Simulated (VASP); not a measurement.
Input of a VASP 6.6.1 run:

Contents of POSCAR:

```
BAs
1.0
    0.0000000000      2.3885000000      2.3885000000
    2.3885000000      0.0000000000      2.3885000000
    2.3885000000      2.3885000000      0.0000000000
B As
1 1
Direct
    0.0000000000      0.0000000000      0.0000000000
    0.2500000000      0.2500000000      0.2500000000
```

The input INCAR.step1:

```
SYSTEM = BAs
ALGO = Normal ; EDIFF = 1E-8
ENCUT = 500 ; GGA = PE
ISMEAR = 0 ; LASPH = .True.
LCHARG = .False. ; LREAL = .False.
LWAVE = .True. ; NELM = 80
PREC = Accurate ; SIGMA = 0.01
```

INCAR.step2

```
SYSTEM = BAs
ALGO = Exact ; EDIFF = 1E-8
ENCUT = 500 ; GGA = PE
ISMEAR = 0 ; ISTART = 1
LASPH = .True. ; LCHARG = .False.
LOPTICS = .True. ; LREAL = .False.
LWAVE = .True. ; NBANDS = 744
NELM = 1 ; PREC = Accurate
SIGMA = 0.01
```

INCAR.step3

```
SYSTEM = BAs
ALGO = EVGW0 ; EDIFF = 1E-8
ENCUT = 500 ; ENCUTGW = 200
GGA = PE ; ISMEAR = 0
ISTART = 1 ; LASPH = .True.
LCHARG = .False. ; LREAL = .False.
LWAVE = .False. ; NBANDS = 744
NBANDSGW = 12 ; NELMGW = 1
NOMEGA = 48 ; PREC = Accurate
PRECFOCK = Fast ; SIGMA = 0.01
```

KPOINTS

```
k-points
0
Gamma
  2 2 2
  0 0 0
```

Potentials or basis: VASP PAW PBE potentials, release 64 (B_GW, As_GW).

Launch:

```sh
$ cat potpaw_PBE.64/B_GW/POTCAR potpaw_PBE.64/As_GW/POTCAR > POTCAR
$ cp INCAR.step1 INCAR
$ mpirun -np 1 vasp_std > vasp.out
$ cp INCAR.step2 INCAR
$ mpirun -np 1 vasp_std > vasp.out
$ cp INCAR.step3 INCAR
$ mpirun -np 1 vasp_std > vasp.out
```

**Question.** Predict the quasiparticle gap.

**Answer.** 1.79 eV.

**Question.** What does it give for the least direct quasiparticle gap?

**Answer.** 4.06 eV.

**Question.** Estimate the least direct gap of the starting levels on the mesh.

**Answer.** 3.14 eV.

**Question.** What does it give for the band gap of the starting levels on the mesh?

**Answer.** 1.28 eV.

Caveat: the k points lie up to 1.14 Å⁻¹ apart, too coarse for converged energies, forces and pressures; bands, screening cutoff and mesh are small and nothing is extrapolated, so the quasiparticle values aren't converged.

Cost: the VASP run behind this (2 atoms in its input) needed 38 s of wall time on one MPI rank of AMD EPYC 7R13 (Zen 3). The host was shared, so the time is rough.
